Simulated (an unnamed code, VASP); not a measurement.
Mg2Sn in VASP and in the unnamed code

```
Sn Mg
1.0
     0.00000    3.37994    3.37994
     3.37994    0.00000    3.37994
     3.37994    3.37994    0.00000
Sn Mg
1 2
Direct
  0.00000 0.00000 0.00000
  0.25000 0.25000 0.25000
  0.75000 0.75000 0.75000
```

Alike in both runs: task single point; functional LDA; k mesh 6 × 6 × 6; occupations fermi-dirac, width 0.02 eV; no spin polarisation.

|  | VASP | unnamed code |
| --- | --- | --- |
| version | VASP 6.6.1 | unnamed code |
| potentials or method | VASP PAW LDA potentials, release 64 (Sn_d, Mg) | plane waves, PAW |
| plane-wave cutoff (eV) | 600 | 420 |
| valence electrons in the cell | 18 | 34 |

VASP gave:

* pressure (GPa): -2.1

Problem. What did the unnamed code give for the same quantities?

Solution. Pressure (GPa): -1.9.

LDA's correlation is that of Perdew and Zunger in VASP and of Perdew and Wang (1992) in the unnamed code. VASP's potentials hold 18 valence electrons a cell and the unnamed code's 34, so a difference there can come from the potentials and not from the codes.

Cost of the runs:

|  | VASP | unnamed code |
| --- | --- | --- |
| wall time | not given | 0.44 s |
| run on | 1 core | 4 threads |
| processor | Intel Xeon 6975P-C (Granite Rapids) | AMD EPYC 9R45 (Zen 5) |
| launch command | `mpirun -np 1 vasp_std > vasp.out` | `dft run input.yaml --threads 4 --pin off --max-ram 7372MiB --backend cpu --events-out ev --progress --plain --runs-dir out` |

Each time is that of a single run on a host shared with other jobs, which can slow it. A run may also have computed things that aren't shown. The unnamed code was a development build. These times show the scale of the cost.
